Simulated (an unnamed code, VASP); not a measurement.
# Two plane-wave programs on TaSb

POSCAR

```
TaSb
1.0
    0.0000000000      3.0614779486      3.1239570904
    3.1239570904      0.0000000000      3.1239570904
    3.1239570904      3.0614779486      0.0000000000
Ta Sb
1 1
Direct
    0.0000000000      0.0000000000      0.0000000000
    0.2500000000      0.2500000000      0.2500000000
```

File INCAR.step1:

```
SYSTEM = TaSb
ALGO = Normal
EDIFF = 1E-4
ENCUT = 520
GGA = PE
ISMEAR = 0
LASPH = .TRUE.
LCHARG = .FALSE.
LREAL = .FALSE.
LWAVE = .TRUE.
NBANDS = 15
NELM = 80
PREC = Accurate
SIGMA = 0.05
```

The input INCAR.step2:

```
SYSTEM = TaSb
ALGO = Normal
EDIFF = 1E-6
ENCUT = 520
ISIF = 2
ISMEAR = 0
ISTART = 1
LASPH = .TRUE.
LCHARG = .TRUE.
LELF = .TRUE.
LMIXTAU = .TRUE.
LREAL = .FALSE.
LVHAR = .TRUE.
LWAVE = .FALSE.
METAGGA = R2SCAN
NBANDS = 15
NELM = 80
PREC = Accurate
SIGMA = 0.05
```

Contents of KPOINTS:

```
k-points
0
G
  10 10 10
  0 0 0
```

Input for the unnamed code:

```yaml
crystal:
  lattice:
    - [0.0, 3.0614779486, 3.1239570904]
    - [3.1239570904, 0.0, 3.1239570904]
    - [3.1239570904, 3.0614779486, 0.0]
  atoms:
    - { symbol: Ta, position: [0.0, 0.0, 0.0] }
    - { symbol: Sb, position: [0.25, 0.25, 0.25] }
basis:
  ecutwfc: 500
  ecutrho_ratio: 4
kpoints:
  mp_grid: { grid: [10, 10, 10] }
hamiltonian:
  xc: r2scan
scf:
  occupations: { method: gaussian, width: 0.05 }
output:
  forces: true
  stress: true
  eigenvalues: true
```

Change from the starting cell: strain e2 = -0.02, atoms carried along.

Alike in both runs: task single point; functional r2SCAN; k mesh 10 × 10 × 10; occupations gaussian, width 0.05 eV; no spin polarisation.

```csv
,VASP,unnamed code
version,VASP 6.6.1,unnamed code
potentials or method,"VASP PAW PBE potentials, release 64 (Ta_pv, Sb)","scalar-relativistic, plane waves, PAW"
plane-wave cutoff (eV),520,500
valence electrons in the cell,16,28
```

VASP gave:

```
gap on the k mesh at the Fermi level (eV)                     : none
pressure (GPa)                                                : 1.9
traceless stress, the component that is largest in VASP (GPa) : -0.08
```

Which values does the unnamed code return?

gap on the k mesh at the Fermi level (eV): none; pressure (GPa): 1.7; traceless stress, the component that is largest in VASP (GPa): -0.07.

VASP's potentials were made for PBE, not for r2SCAN. A gap of «none» marks a metal or a gap that the smearing closes. VASP's potentials hold 16 valence electrons a cell and the unnamed code's 28, so a difference there can come from the potentials and not from the codes.

Neither program's run includes spin-orbit coupling.

Time and hardware:

- unnamed code: 13 s of wall time on 2 threads of an Arm Neoverse V2, started by `dft run input.yaml --threads 2 --pin off --max-ram 2662MiB --backend cpu --events-out ev --progress --plain --runs-dir out`.

Each run was timed once on a shared host, so it is rough. A run may also have computed things that aren't shown. The unnamed code was a development build.
